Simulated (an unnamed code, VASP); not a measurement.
# MgNi3Te4 in VASP and in the unnamed code

```
Mg Ni Te
1.0
     4.10152    0.00000    0.00000
    -2.05076    3.55202    0.00000
     0.00000    0.00000   11.23476
Mg Ni Te
1 3 4
Direct
  0.00000 0.00000 0.00000
  0.00000 0.00000 0.50000
  0.00000 0.00000 0.26184
  0.00000 0.00000 0.73816
  0.33333 0.66667 0.15632
  0.33333 0.66667 0.61132
  0.66667 0.33333 0.38868
  0.66667 0.33333 0.84369
```

Alike in both runs: functional PBE; k mesh 12 × 12 × 4; occupations gaussian, width 0.1 eV; no spin polarisation.

The unnamed code relaxed the structure, and its values are those at the end. VASP's run is a single point on that final structure, the one shown.

|  | VASP | unnamed code |
| --- | --- | --- |
| version | VASP 6.6.1 | unnamed code |
| potentials or method | VASP PAW PBE potentials, release 64 (Mg, Ni, Te) | scalar-relativistic, plane waves, PAW |
| plane-wave cutoff (eV) | 600 | 420 |
| valence electrons in the cell | 56 | 128 |

The unnamed code gave:

- gap on the k mesh at the Fermi level (eV): none
- pressure (GPa): 0.0
- rms of the force components (eV/Å): 0.003

Which values does VASP return?

gap on the k mesh at the Fermi level (eV): none; pressure (GPa): -0.1; rms of the force components (eV/Å): 0.005.

A gap of «none» marks a metal or a gap that the smearing closes. With one functional, cell and mesh, what is left measures potentials, basis and numerics. VASP's potentials hold 56 valence electrons a cell and the unnamed code's 128, so a difference there can come from the potentials and not from the codes.

Spin-orbit coupling is off throughout.

Cost of the runs:

- unnamed code: 35 s of wall time on 4 threads of an Arm Neoverse V2, started by `dft run input.yaml --threads 4 --pin off --max-ram 8192MiB --backend cpu --events-out ev --progress --plain --runs-dir out`.

Each run was timed once on a host shared with other jobs, which can slow it. The unnamed code's time covers its whole relaxation, of 2 steps. The unnamed code was a development build.
